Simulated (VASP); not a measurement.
BN:

```
CELL_PARAMETERS angstrom
2.51074 0.00155 -0.22437
-1.24668 2.17937 0.22433
-0.94050 -0.91162 3.57650
ATOMIC_POSITIONS crystal
B 0.99088 0.99134 0.99361
N 0.65727 0.32454 0.99319
```

```yaml
Program: VASP 6.6.1
Task: relaxation of shape and atoms at fixed volume
Functional: PBEsol
Potentials_or_basis: VASP PAW PBE potentials, release 64 (B, N)
Cutoff: 600 eV
k_mesh: 12 × 12 × 12
Occupations: gaussian, width 0.01 eV
Spin: no spin polarisation
```

At the start: pressure -4.3 GPa; volume 9.69 Å³/atom.

Question: How do energy, volume and symmetry change on relaxing?

Answer: Over 4 steps the energy falls by 2.1 meV/atom; space group R3m (No. 160, to 0.1 Å) before and after.

Step by step:
| step | energy change (eV) | largest force (eV/Å) | pressure (GPa) | volume (Å³) |
| --- | --- | --- | --- | --- |
| 1 | 0.0000 | 0.0008 | -4.30 | 19.38 |
| 2 | -0.0043 | 0.0029 | -0.51 | 19.38 |
| 3 | -0.0043 | 0.0030 | -0.41 | 19.38 |
| 4 | -0.0043 | 0.0007 | -0.41 | 19.38 |

Final structure:
```
B N
1.0
     2.49591    0.00154   -0.22309
    -1.23932    2.16649    0.22305
    -0.92943   -0.90943    3.61782
B N
1 1
Direct
  0.99085 0.99133 0.99356
  0.65730 0.32456 0.99325
```

Caveat: the PAW data sets were made with another functional, which shifts forces and pressure a little; this functional lacks dispersion, which binds layers or chains, so the pressure and a relaxed spacing across them are unreliable.

Run time: the PBEsol cell relaxation behind this (2 atoms in its input) took 73 s of wall time on one MPI rank of Intel Xeon 6975P-C (Granite Rapids). The command was `mpirun -np 1 vasp_std > vasp.out`. The host was shared with other jobs, which can slow a run.
